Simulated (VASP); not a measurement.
# HfCo (Pm-3m) in VASP: relaxation of cell and atoms with LDA

Aim: the relaxation of cell and atoms of HfCo with LDA.

Program: VASP 6.6.1. These are calculated values, not measurements. Logs are shortened: lines on timing, memory, paths and dates and some standing lists are left out, and cuts for length are marked.

**1. The cell of the first run**

Symmetry: Pm-3m, No. 221, cubic system. Conventional cell: a = 3.168 Å, b = 3.168 Å, c = 3.168 Å, α = 90.00°, β = 90.00°, γ = 90.00°. Hf (site symmetry m-3m) has 8 Co at 2.74 Å and 6 Hf at 3.17 Å within 3.6 Å. Co (site symmetry m-3m) has 8 Hf at 2.74 Å and 6 Co at 3.17 Å within 3.6 Å.

**2. Relaxation of cell and atoms, LDA, collinear spin, ferromagnetic start**

The input, INCAR:

```
PREC = Accurate ; ENCUT = 600
EDIFF = 1E-6 ; ISMEAR = 0
SIGMA = 0.1 ; LREAL = False
LASPH = True ; NELM = 150
ALGO = Normal ; ISIF = 3
LWAVE = False ; LCHARG = False
ISPIN = 2 ; MAGMOM = 0 1.16
LORBIT = 11 ; LMAXMIX = 4
GGA = CA ; IBRION = 2
NSW = 70 ; EDIFFG = -0.005
```

The input, KPOINTS:

```
regular mesh
0
Gamma
  14 14 14
```

The input, POSCAR:

```
HfCo
1.0
    3.1684888040      0.0000000000      0.0000000000
    0.0000000000      3.1684888040      0.0000000000
    0.0000000000      0.0000000000      3.1684888040
Hf Co
1 1
Direct
    0.5000000000      0.5000000000      0.5000000000
    0.0000000000      0.0000000000      0.0000000000
```

Potentials or basis: VASP PAW LDA potentials, release 64 (Hf_pv, Co).

On the command line:

```
$ cat potpaw_LDA.64/Hf_pv/POTCAR potpaw_LDA.64/Co/POTCAR > POTCAR
$ mpirun -np 1 vasp_std > vasp.out
```

OUTCAR:

```text
PREC = Accurate
   ENCUT = 600
   EDIFF = 1E-6
   ISMEAR = 0
   LREAL = False
   LASPH = True
   NELM = 150
   ISIF = 3
   ISPIN = 2
   LORBIT = 11
   GGA = CA
   IBRION = 2
   NSW = 70
   EDIFFG = -0.005

 ion  position               nearest neighbor table
   1  0.500  0.500  0.500-   2 2.74   2 2.74   2 2.74   2 2.74   2 2.74   2 2.74   2 2.74   2 2.74

   2  0.000  0.000  0.000-   1 2.74   1 2.74   1 2.74   1 2.74   1 2.74   1 2.74   1 2.74   1 2.74

  LATTYP: Found a simple cubic cell.
 ALAT       =     3.1684888040

  Lattice vectors:

 A1 = (   3.1684888040,   0.0000000000,   0.0000000000)
 A2 = (   0.0000000000,   3.1684888040,   0.0000000000)
 A3 = (   0.0000000000,   0.0000000000,   3.1684888040)

Analysis of symmetry for initial positions (statically):
=====================================================================
 Subroutine PRICEL returns:
 Original cell was already a primitive cell.

 Routine SETGRP: Setting up the symmetry group for a
 simple cubic supercell.

 Subroutine GETGRP returns: Found 48 space group operations
 (whereof 48 operations were pure point group operations)
 out of a pool of 48 trial point group operations.

The static configuration has the point symmetry O_h .

Analysis of symmetry for dynamics (positions and initial velocities):
=====================================================================
 Subroutine PRICEL returns:
 Original cell was already a primitive cell.

 Routine SETGRP: Setting up the symmetry group for a
 simple cubic supercell.

 Subroutine GETGRP returns: Found 48 space group operations
 (whereof 48 operations were pure point group operations)
 out of a pool of 48 trial point group operations.

The dynamic configuration has the point symmetry O_h .

Analysis of structural, dynamic, and magnetic symmetry:
=====================================================================
 Subroutine PRICEL returns:
 Original cell was already a primitive cell.

 Routine SETGRP: Setting up the symmetry group for a
 simple cubic supercell.

 Subroutine GETGRP returns: Found 48 space group operations
 (whereof 48 operations were pure point group operations)
 out of a pool of 48 trial point group operations.

The overall configuration has the point symmetry O_h .

 Subroutine INISYM returns: Found 48 space group operations
 (whereof 48 operations are pure point group operations),
 and found     1 'primitive' translations

----------------------------------------------------------------------------------------

                                     Primitive cell

  volume of cell :      31.8095

  direct lattice vectors                    reciprocal lattice vectors
     3.168488804  0.000000000  0.000000000     0.315607869  0.000000000  0.000000000
     0.000000000  3.168488804  0.000000000     0.000000000  0.315607869  0.000000000
     0.000000000  0.000000000  3.168488804     0.000000000  0.000000000  0.315607869

  length of vectors
     3.168488804  3.168488804  3.168488804     0.315607869  0.315607869  0.315607869

  position of ions in fractional coordinates (direct lattice)
     0.500000000  0.500000000  0.500000000
     0.000000000  0.000000000  0.000000000

  ion indices of the primitive-cell ions
   primitive index   ion index
                 1           1
                 2           2

----------------------------------------------------------------------------------------

 KPOINTS: regular mesh

Automatic generation of k-mesh.
 Grid dimensions read from file:
 generate k-points for:   14   14   14

 Generating k-lattice:

  Cartesian coordinates                     Fractional coordinates (reciprocal lattice)
     0.022543419  0.000000000  0.000000000     0.071428571  0.000000000  0.000000000
     0.000000000  0.022543419  0.000000000     0.000000000  0.071428571  0.000000000
     0.000000000  0.000000000  0.022543419     0.000000000  0.000000000  0.071428571

  Length of vectors
     0.022543419  0.022543419  0.022543419

  Shift w.r.t. Gamma in fractional coordinates (k-lattice)
     0.000000000  0.000000000  0.000000000

 Subroutine IBZKPT returns following result:
 ===========================================

 Found    120 irreducible k-points:

 Following reciprocal coordinates:
            Coordinates               Weight
  0.000000  0.000000  0.000000      1.000000
  0.071429  0.000000  0.000000      6.000000
  0.142857  0.000000  0.000000      6.000000
  0.214286  0.000000  0.000000      6.000000
  0.285714  0.000000  0.000000      6.000000
  0.357143  0.000000  0.000000      6.000000
[... 16 lines left out ...]
  0.285714  0.214286  0.000000     24.000000
  0.357143  0.214286  0.000000     24.000000
 [... further k-points ...]
   k-points           NKPTS =    120   k-points in BZ     NKDIM =    120   number of bands    NBANDS=     14
   number of dos      NEDOS =    301   number of ions     NIONS =      2
   total plane-waves  NPLWV =  21952
   dimension x,y,z NGX =    28 NGY =   28 NGZ =   28
   dimension x,y,z NGXF=    56 NGYF=   56 NGZF=   56
   ions per type =               1   1
   NGX,Y,Z   is equivalent  to a cutoff of  14.69, 14.69, 14.69 a.u.
   NGXF,Y,Z  is equivalent  to a cutoff of  29.38, 29.38, 29.38 a.u.
 SYSTEM =  unknown system
   PREC   = accura    normal or accurate (medium, high low for compatibility)
   ISTART =      0    job   : 0-new  1-cont  2-samecut
   ICHARG =      2    charge: 1-file 2-atom 10-const
   ISPIN  =      2    spin polarized calculation?
   LNONCOLLINEAR =      F non collinear calculations
   LSORBIT =      F    spin-orbit coupling
   LASPH  =      T    aspherical Exc in radial PAW
   ENCUT  =  600.0 eV  44.10 Ry    6.64 a.u.   6.33  6.33  6.33*2*pi/ulx,y,z
   NELM   =    150;   NELMIN=  2; NELMDL= -5     # of ELM steps
   EDIFF  = 0.1E-05   stopping-criterion for ELM
   LREAL  =      F    real-space projection
   EDIFFG = -.5E-02   stopping-criterion for IOM
   NSW    =     70    number of steps for IOM
   IBRION =      2    ionic relax: 0-MD 1-quasi-New 2-CG
   NFREE  =      1    steps in history (QN), initial steepest desc. (CG)
   ISIF   =      3    stress and relaxation
   ISYM   =      2    0-nonsym 1-usesym 2-fastsym
   POTIM  = 0.5000    time-step for ionic-motion
   TEBEG  =    0.0;   TEEND  =   0.0 temperature during run
   PSTRESS=    0.0 pullay stress
   NELECT =      19.0000    total number of electrons
   NUPDOWN=      -1.0000    fix difference up-down
   EMIN   =  10.00;   EMAX   =-10.00  energy-range for DOS
   EFERMI =   0.00;   METHOD = LEGACY
   ISMEAR =     0;   SIGMA  =   0.10  broadening in eV -4-tet -1-fermi 0-gaus
   EFERMI_NEDOS =   21; number of points for ismear=-14 and -15
   IALGO  =     38    algorithm
   IMIX   =      4    mixing-type and parameters
     AMIX     =   0.40;   BMIX     =  1.00
     AMIX_MAG =   1.60;   BMIX_MAG =  1.00
  volume/ion in A,a.u.               =      15.90       107.33
  Fermi-wavevector in a.u.,A,eV,Ry     =   1.378713  2.605390 25.862626  1.900849
  Thomas-Fermi vector in A             =   2.503749
   LORBIT       =     11    0 simple, 1 ext, 2 COOP (PROOUT), +10 PAW based schemes
   GGA     = CA    functional components
   LHFCALC =     F    Hartree Fock is set to
   AEXX    =    0.0000 exact exchange contribution
   IVDW    =     0    specifies the selected vdW correction
   LEPSILON=     F    determine dielectric tensor
   LRPA    =     F    only Hartree local field effects (RPA)
 conjugate gradient relaxation of ions
 spin polarized calculation
 Gauss-broadening in eV      SIGMA  =   0.10
  energy-cutoff  :      600.00
  volume of cell :       31.81
 maximum number of plane-waves:      1082
 NGX is ok and might be reduce to    28

--------------------------------------- Ionic step        1  -------------------------------------------

 number of electron      19.0000004 magnetization       0.3328211

 number of electron      19.0000003 magnetization      -0.1119702

 Free energy of the ion-electron system (eV)
  ---------------------------------------------------
  ext. energy  EPLUGINS =         0.00000000
  ---------------------------------------------------
  free energy    TOTEN  =       -19.59031261 eV

  energy without entropy =      -19.57844429  energy(sigma->0) =      -19.58437845

------------------------ aborting loop because EDIFF is reached ----------------------------------------

  FORCE on cell =-STRESS in cart. coord.  units (eV):
  Direction    XX          YY          ZZ          XY          YZ          ZX
  --------------------------------------------------------------------------------------
  -------------------------------------------------------------------------------------
  Total       -2.9033736     -2.9033736     -2.9033736      0.0000000      0.0000000     -0.0000000
  in kB     -146.2369011   -146.2369011   -146.2369011      0.0000000      0.0000000     -0.0000000
  external PRESSURE =    -146.2369011 kB  Pullay stress =       0.0000000 kB
[... 243 lines left out ...]
  energy  without entropy=      -19.7139996154  energy(sigma->0) =      -19.72057657

--------------------------------------- Ionic step        8  -------------------------------------------

 number of electron      19.0000002 magnetization      -0.0000039

 Free energy of the ion-electron system (eV)
  ---------------------------------------------------
  ext. energy  EPLUGINS =         0.00000000
  ---------------------------------------------------
  free energy    TOTEN  =       -19.72715368 eV

  energy without entropy =      -19.71400351  energy(sigma->0) =      -19.72057860

 E-fermi :   7.7867     XC(G=0): -12.9294

 val. band max:        7.7752996702   @ k =   0.4286   0.1429   0.1429
 cond. band min:       7.7884255954   @ k =   0.5000   0.0000   0.0000
 fundamental gap:      0.0131259252
 Fermi energy:         7.7867084921

 spin component 1

 k-point     1 :       0.0000    0.0000    0.0000
  band No.  band energies     occupation
      1     -22.2542      1.00000
      2     -22.2542      1.00000
      3     -22.2542      1.00000
      4      -0.6225      1.00000
      5       3.6543      1.00000
      6       3.6543      1.00000
      7       6.3282      1.00000
      8       6.3282      1.00000
      9       6.3282      1.00000
     10       8.9733      0.00000
     11       8.9733      0.00000
     12      13.5212      0.00000
     13      13.5212      0.00000
     14      13.5212      0.00000
[... 376 lines left out ...]
  band No.  band energies     occupation
      1     -22.7402      1.00000
      2     -22.4521      1.00000
      3     -22.1920      1.00000
      4       2.4858      1.00000
      5       4.3052      1.00000
      6       5.4078      1.00000
      7       5.8200      1.00000
      8       6.1705      1.00000
      9       6.2839      1.00000
     10       8.0185      0.00052
     11       8.5194      0.00000
     12       9.6362      0.00000
     13      10.6062      0.00000
     14      12.7160      0.00000

 [... further k-points ...]

 spin component 2

 k-point     1 :       0.0000    0.0000    0.0000
  band No.  band energies     occupation
      1     -22.2542      1.00000
      2     -22.2542      1.00000
      3     -22.2542      1.00000
      4      -0.6225      1.00000
      5       3.6543      1.00000
      6       3.6543      1.00000
      7       6.3282      1.00000
      8       6.3282      1.00000
      9       6.3282      1.00000
     10       8.9733      0.00000
     11       8.9733      0.00000
     12      13.5212      0.00000
     13      13.5212      0.00000
     14      13.5212      0.00000
[... 420 lines left out ...]
  FREE ENERGIE OF THE ION-ELECTRON SYSTEM (eV)
  ---------------------------------------------------
  free  energy   TOTEN  =       -19.7271536804 eV

  energy  without entropy=      -19.7140035115  energy(sigma->0) =      -19.72057860

 reached required accuracy - stopping structural energy minimisation

 total charge

# of ion       s       p       d       tot
------------------------------------------
    1        0.419   6.556   1.686   8.661
    2        0.548   0.442   7.451   8.441
--------------------------------------------------
tot          0.967   6.998   9.137  17.102

 magnetization (x)

# of ion       s       p       d       tot
------------------------------------------
    1       -0.000   0.000   0.000   0.000
    2       -0.000  -0.000  -0.000  -0.000
--------------------------------------------------
tot         -0.000  -0.000  -0.000  -0.000
```

Run time: 15 min. Hardware: 1 thread of AMD EPYC (Zen 3), shared host; peak memory 0.23 GiB.

Results:

| Item | Value |
| --- | --- |
| Free energy | -19.7272 eV |
| Relaxed volume | 14.53 Å³/atom |
| Relaxed cell | a = 3.074 Å, b = 3.074 Å, c = 3.074 Å, α = 90.00°, β = 90.00°, γ = 90.00° |
| Space group after relaxing (to 0.1 Å) | Pm-3m (No. 221) |
| Energy gained by relaxing | 68.4 meV/atom |
| Ionic steps | 8 |
| Pressure after relaxing | 0.0 GPa |
| Net moment | 0.00 μB per cell |
| Valence electrons inside the program's atomic spheres | Hf 8.66; Co 8.44 |

Step by step:
| step | energy change (eV) | largest force (eV/Å) | pressure (GPa) | volume (Å³) |
| --- | --- | --- | --- | --- |
| 1 | 0.0000 | 0.0000 | -14.62 | 31.81 |
| 2 | 0.1660 | 0.0000 | 30.90 | 25.58 |
| 3 | -0.1367 | 0.0000 | -0.95 | 29.13 |
| 4 | -0.1368 | 0.0000 | 0.24 | 29.01 |
| 5 | -0.1368 | 0.0000 | -0.19 | 29.06 |
| 6 | -0.1368 | 0.0000 | -0.18 | 29.06 |
| 7 | -0.1368 | 0.0000 | -0.15 | 29.06 |
| 8 | -0.1368 | 0.0000 | 0.02 | 29.06 |

Final structure:
```
Hf Co
1.0
     3.07441    0.00000    0.00000
     0.00000    3.07441    0.00000
     0.00000    0.00000    3.07441
Hf Co
1 1
Direct
  0.50000 0.50000 0.50000
  0.00000 0.00000 0.00000
```

Levels at points of the mesh, in eV from the Fermi level:
Spin up:
| k point | band 5 | band 6 | band 7 | band 8 | band 9 | band 10 | band 11 | band 12 | band 13 | band 14 |
| --- | --- | --- | --- | --- | --- | --- | --- | --- | --- | --- |
| (0.00, 0.00, 0.00) | -4.13 | -4.13 | -1.46 | -1.46 | -1.46 | 1.19 | 1.19 | 5.73 | 5.73 | 5.73 |
| (0.50, 0.00, 0.00) | -3.54 | -2.38 | -1.47 | -1.47 | -1.08 | -0.88 | 0.00 | 1.52 | 1.52 | 5.18 |
| (0.50, 0.50, 0.00) | -4.17 | -2.47 | -2.47 | -0.66 | -0.25 | 1.13 | 1.13 | 1.82 | 4.57 | 4.57 |
| (0.50, 0.50, 0.50) | -2.68 | -2.68 | -2.05 | -2.05 | -2.05 | -0.63 | -0.63 | 5.28 | 7.39 | 8.92 |
Spin down:
| k point | band 6 | band 7 | band 8 | band 9 | band 10 | band 11 | band 12 | band 13 |
| --- | --- | --- | --- | --- | --- | --- | --- | --- |
| (0.00, 0.00, 0.00) | -4.13 | -1.46 | -1.46 | -1.46 | 1.19 | 1.19 | 5.73 | 5.73 |
| (0.50, 0.00, 0.00) | -2.38 | -1.47 | -1.47 | -1.08 | -0.88 | 0.00 | 1.52 | 1.52 |
| (0.50, 0.50, 0.00) | -2.47 | -2.47 | -0.66 | -0.25 | 1.13 | 1.13 | 1.82 | 4.57 |
| (0.50, 0.50, 0.50) | -2.68 | -2.05 | -2.05 | -2.05 | -0.63 | -0.63 | 5.28 | 7.39 |

Caveat: the moments typed at the start vanished in this run; spin-orbit coupling is left out, which moves the levels of the heavy elements.
